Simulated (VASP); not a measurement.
# Tc (Fm-3m) in VASP: single point with LDA

Aim: the single point of Tc with LDA.

All numbers are computed with VASP 6.6.1; they aren't measurements. Logs are shortened: lines on timing, memory, paths and dates and some standing lists are left out, and cuts for length are marked.

## Step 1: The cell of the first run

Symmetry: Fm-3m, No. 225, cubic system. The conventional cell has a = 3.811 Å, b = 3.811 Å, c = 3.811 Å, α = 90.00°, β = 90.00°, γ = 90.00°. Tc (site symmetry m-3m) has 12 Tc at 2.69 Å within 3.6 Å.

This isn't the form of Tc at room conditions, which is hcp.

## Step 2: Single point, LDA

Contents of INCAR:

```
PREC     = Accurate       # precision mode
ENCUT    = 500            # plane-wave cutoff, eV
EDIFF    = 1E-6           # SCF threshold, eV
ISMEAR   = 1              # smearing method
SIGMA    = 0.05           # smearing width, eV
LREAL    = F              # projectors in reciprocal space
LASPH    = T              # aspherical terms in the spheres
NELM     = 120            # most SCF steps
ALGO     = Normal         # electronic algorithm
ISIF     = 2              # what is computed and relaxed
LWAVE    = F              # write WAVECAR
LCHARG   = F              # write CHGCAR
GGA      = CA             # functional
NBANDS   = 12             # bands
GGA_COMPAT= F
```

Contents of KPOINTS:

```
regular mesh
0
Gamma
  11 11 11
```

Contents of POSCAR:

```
Tc
1.0
    2.6946323320      0.0000000000      0.0000000000
    1.3473161660      2.3336200534      0.0000000000
    1.3473161660      0.7778733511      2.2001580859
Tc
1
Direct
    0.0000000000      0.0000000000      0.0000000000
```

Potentials or basis: VASP PAW LDA potentials, release 64 (Tc_pv).

Command:

```console
cat potpaw_LDA.64/Tc_pv/POTCAR > POTCAR
mpirun -np 1 vasp_std > vasp.out
```

OUTCAR:

```text
PREC = Accurate
   ENCUT = 500
   EDIFF = 1E-6
   ISMEAR = 1
   LREAL = F
   LASPH = T
   NELM = 120
   ISIF = 2
   GGA = CA

 ion  position               nearest neighbor table
   1  0.000  0.000  0.000-

  LATTYP: Found a face centered cubic cell.
 ALAT       =     3.8107855896

  Lattice vectors:

 A1 = (   2.6946323320,   0.0000000000,   0.0000000000)
 A2 = (   1.3473161660,   2.3336200534,   0.0000000000)
 A3 = (   1.3473161660,   0.7778733511,   2.2001580859)

Analysis of symmetry for initial positions (statically):
=====================================================================
 Subroutine PRICEL returns:
 Original cell was already a primitive cell.

 Routine SETGRP: Setting up the symmetry group for a
 face centered cubic supercell.

 Subroutine GETGRP returns: Found 48 space group operations
 (whereof 48 operations were pure point group operations)
 out of a pool of 48 trial point group operations.

The static configuration has the point symmetry O_h .

Analysis of symmetry for dynamics (positions and initial velocities):
=====================================================================
 Subroutine PRICEL returns:
 Original cell was already a primitive cell.

 Routine SETGRP: Setting up the symmetry group for a
 face centered cubic supercell.

 Subroutine GETGRP returns: Found 48 space group operations
 (whereof 48 operations were pure point group operations)
 out of a pool of 48 trial point group operations.

The dynamic configuration has the point symmetry O_h .

 Subroutine INISYM returns: Found 48 space group operations
 (whereof 48 operations are pure point group operations),
 and found     1 'primitive' translations

----------------------------------------------------------------------------------------

                                     Primitive cell

  volume of cell :      13.8351

  direct lattice vectors                    reciprocal lattice vectors
     2.694632332  0.000000000  0.000000000     0.371108143 -0.214259386 -0.151504265
     1.347316166  2.333620053  0.000000000     0.000000000  0.428518772 -0.151504265
     1.347316166  0.777873351  2.200158086     0.000000000  0.000000000  0.454512795

  length of vectors
     2.694632332  2.694632332  2.694632332     0.454512795  0.454512795  0.454512795

  position of ions in fractional coordinates (direct lattice)
     0.000000000  0.000000000  0.000000000

  ion indices of the primitive-cell ions
   primitive index   ion index
                 1           1

----------------------------------------------------------------------------------------

 KPOINTS: regular mesh

Automatic generation of k-mesh.
 Grid dimensions read from file:
 generate k-points for:   11   11   11

 Generating k-lattice:

  Cartesian coordinates                     Fractional coordinates (reciprocal lattice)
     0.033737104 -0.019478126 -0.013773115     0.090909091  0.000000000  0.000000000
     0.000000000  0.038956252 -0.013773115     0.000000000  0.090909091 -0.000000000
     0.000000000  0.000000000  0.041319345     0.000000000  0.000000000  0.090909091

  Length of vectors
     0.041319345  0.041319345  0.041319345

  Shift w.r.t. Gamma in fractional coordinates (k-lattice)
     0.000000000  0.000000000  0.000000000

 Subroutine IBZKPT returns following result:
 ===========================================

 Found     56 irreducible k-points:

 Following reciprocal coordinates:
            Coordinates               Weight
  0.000000  0.000000  0.000000      1.000000
  0.090909  0.000000  0.000000      8.000000
  0.181818  0.000000  0.000000      8.000000
  0.272727  0.000000 -0.000000      8.000000
  0.363636 -0.000000 -0.000000      8.000000
  0.454545  0.000000  0.000000      8.000000
[... 16 lines left out ...]
 -0.272727  0.181818  0.000000     24.000000
 -0.181818  0.181818  0.000000     12.000000
 [... further k-points ...]
   k-points           NKPTS =     56   k-points in BZ     NKDIM =     56   number of bands    NBANDS=     12
   number of dos      NEDOS =    301   number of ions     NIONS =      1
   total plane-waves  NPLWV =   8000
   dimension x,y,z NGX =    20 NGY =   20 NGZ =   20
   dimension x,y,z NGXF=    40 NGYF=   40 NGZF=   40
   ions per type =               1
   NGX,Y,Z   is equivalent  to a cutoff of  12.34, 12.34, 12.34 a.u.
   NGXF,Y,Z  is equivalent  to a cutoff of  24.68, 24.68, 24.68 a.u.
 SYSTEM =  unknown system
   PREC   = accura    normal or accurate (medium, high low for compatibility)
   ISTART =      0    job   : 0-new  1-cont  2-samecut
   ICHARG =      2    charge: 1-file 2-atom 10-const
   ISPIN  =      1    spin polarized calculation?
   LNONCOLLINEAR =      F non collinear calculations
   LSORBIT =      F    spin-orbit coupling
   LASPH  =      T    aspherical Exc in radial PAW
   ENCUT  =  500.0 eV  36.75 Ry    6.06 a.u.   4.91  4.91  4.91*2*pi/ulx,y,z
   NELM   =    120;   NELMIN=  2; NELMDL= -5     # of ELM steps
   EDIFF  = 0.1E-05   stopping-criterion for ELM
   LREAL  =      F    real-space projection
   EDIFFG = 0.1E-04   stopping-criterion for IOM
   NSW    =      0    number of steps for IOM
   IBRION =     -1    ionic relax: 0-MD 1-quasi-New 2-CG
   NFREE  =      0    steps in history (QN), initial steepest desc. (CG)
   ISIF   =      2    stress and relaxation
   ISYM   =      2    0-nonsym 1-usesym 2-fastsym
   POTIM  = 0.5000    time-step for ionic-motion
   TEBEG  =    0.0;   TEEND  =   0.0 temperature during run
   PSTRESS=    0.0 pullay stress
   NELECT =      13.0000    total number of electrons
   NUPDOWN=      -1.0000    fix difference up-down
   EMIN   =  10.00;   EMAX   =-10.00  energy-range for DOS
   EFERMI =   0.00;   METHOD = LEGACY
   ISMEAR =     1;   SIGMA  =   0.05  broadening in eV -4-tet -1-fermi 0-gaus
   EFERMI_NEDOS =   21; number of points for ismear=-14 and -15
   IALGO  =     38    algorithm
   IMIX   =      4    mixing-type and parameters
     AMIX     =   0.40;   BMIX     =  1.00
     AMIX_MAG =   1.60;   BMIX_MAG =  1.00
  volume/ion in A,a.u.               =      13.84        93.36
  Fermi-wavevector in a.u.,A,eV,Ry     =   1.603472  3.030123 34.982253  2.571123
  Thomas-Fermi vector in A             =   2.700130
   LORBIT       =      0    0 simple, 1 ext, 2 COOP (PROOUT), +10 PAW based schemes
   GGA     = CA    functional components
   LHFCALC =     F    Hartree Fock is set to
   AEXX    =    0.0000 exact exchange contribution
   IVDW    =     0    specifies the selected vdW correction
   LEPSILON=     F    determine dielectric tensor
   LRPA    =     F    only Hartree local field effects (RPA)
 non-spin polarized calculation
 Methfessel and Paxton  Order N= 1 SIGMA  =   0.05
  energy-cutoff  :      500.00
  volume of cell :       13.84
 maximum number of plane-waves:       360
   NGX =  9   NGY =  9   NGZ =  9

 number of electron      12.9999997 magnetization

 Free energy of the ion-electron system (eV)
  ---------------------------------------------------
  ext. energy  EPLUGINS =         0.00000000
  ---------------------------------------------------
  free energy    TOTEN  =       -11.66464848 eV

  energy without entropy =      -11.66456126  energy(sigma->0) =      -11.66461941

 E-fermi :  13.2315     XC(G=0): -14.2265

 val. band max:       13.2083253036   @ k =  -0.4545   0.2727   0.0909
 cond. band min:      13.2873970661   @ k =  -0.1818   0.2727   0.0909
 fundamental gap:      0.0790717625
 Fermi energy:        13.2315185477

 k-point     1 :       0.0000    0.0000    0.0000
  band No.  band energies     occupation
      1     -24.8126      2.00000
      2     -24.8126      2.00000
      3     -24.8126      2.00000
      4       5.6359      2.00000
      5      11.3823      2.00000
      6      11.3823      2.00000
      7      11.3823      2.00000
      8      14.1564     -0.00000
      9      14.1564     -0.00000
     10      27.2976      0.00000
     11      33.0378      0.00000
     12      33.0378      0.00000

 k-point     2 :       0.0909    0.0000    0.0000
  band No.  band energies     occupation
      1     -24.9352      2.00000
      2     -24.8279      2.00000
      3     -24.8279      2.00000
      4       5.9990      2.00000
      5      11.1717      2.00000
      6      11.5389      2.00000
      7      11.5389      2.00000
      8      14.0451     -0.00000
      9      14.0451     -0.00000
     10      27.9588      0.00000
     11      31.6736      0.00000
     12      33.6754      0.00000

 k-point     3 :       0.1818    0.0000    0.0000
  band No.  band energies     occupation
      1     -25.2571      2.00000
      2     -24.8688      2.00000
      3     -24.8688      2.00000
      4       6.9072      2.00000
      5      10.8358      2.00000
      6      11.8142      2.00000
      7      11.8142      2.00000
      8      13.9754     -0.00000
      9      13.9754     -0.00000
     10      29.0033      0.00000
     11      30.0634      0.00000
     12      35.4509      0.00000
[... 286 lines left out ...]
 k-point    23 :      -0.2727    0.1818    0.0000
  band No.  band energies     occupation
      1     -25.8613      2.00000
      2     -25.2798      2.00000
      3     -24.9696      2.00000
      4       8.9373      2.00000
      5      10.6334      2.00000
      6      10.9587      2.00000
      7      12.3940      2.00000
      8      13.9627     -0.00000
      9      17.8458      0.00000
     10      27.5442      0.00000
     11      30.3904      0.00000
     12      32.0570      0.00000

 k-point    24 :      -0.1818    0.1818    0.0000
  band No.  band energies     occupation
      1     -25.6247      2.00000
      2     -25.1522      2.00000
      3     -24.9074      2.00000
      4       8.5539      2.00000
      5      10.1339      2.00000
      6      11.4659      2.00000
      7      12.8074      2.00000
      8      12.8456      2.00000
      9      16.2329      0.00000
     10      28.7890      0.00000
     11      31.5414      0.00000
     12      34.0283      0.00000

 [... further k-points ...]
[... 5 lines left out ...]
  --------------------------------------------------------------------------------------
  -------------------------------------------------------------------------------------
  Total       -0.0004069     -0.0004069     -0.0004069     -0.0000000      0.0000000      0.0000000
  in kB       -0.0471235     -0.0471235     -0.0471235     -0.0000000      0.0000000      0.0000000
  external PRESSURE =      -0.0471235 kB  Pullay stress =       0.0000000 kB

 VOLUME and BASIS-vectors are now :
 -----------------------------------------------------------------------------
  energy-cutoff  :      500.00
  volume of cell :       13.84
      direct lattice vectors                 reciprocal lattice vectors
     2.694632332  0.000000000  0.000000000     0.371108143 -0.214259386 -0.151504265
     1.347316166  2.333620053  0.000000000     0.000000000  0.428518772 -0.151504265
     1.347316166  0.777873351  2.200158086     0.000000000  0.000000000  0.454512795

 POSITION                                       TOTAL-FORCE (eV/Angst)
 -----------------------------------------------------------------------------------
      0.00000      0.00000      0.00000        -0.000000      0.000000      0.000000
 -----------------------------------------------------------------------------------
    total drift:                               -0.000000      0.000000      0.000000

  FREE ENERGIE OF THE ION-ELECTRON SYSTEM (eV)
  ---------------------------------------------------
  free  energy   TOTEN  =       -11.6646484833 eV

  energy  without entropy=      -11.6645612640  energy(sigma->0) =      -11.66461941
```

Wall time 6.7 s (1 thread of Intel Xeon (Emerald Rapids), shared host); peak memory 0.12 GiB.

What came out:

```yaml
Free_energy: -11.6646 eV
Pressure: 0.0 GPa
Band_gap_on_the_k_mesh: zero (an odd number of electrons rules out a gap without spin polarisation)
```

The gap in the log of VASP goes by the Fermi energy; the results here count the filled bands.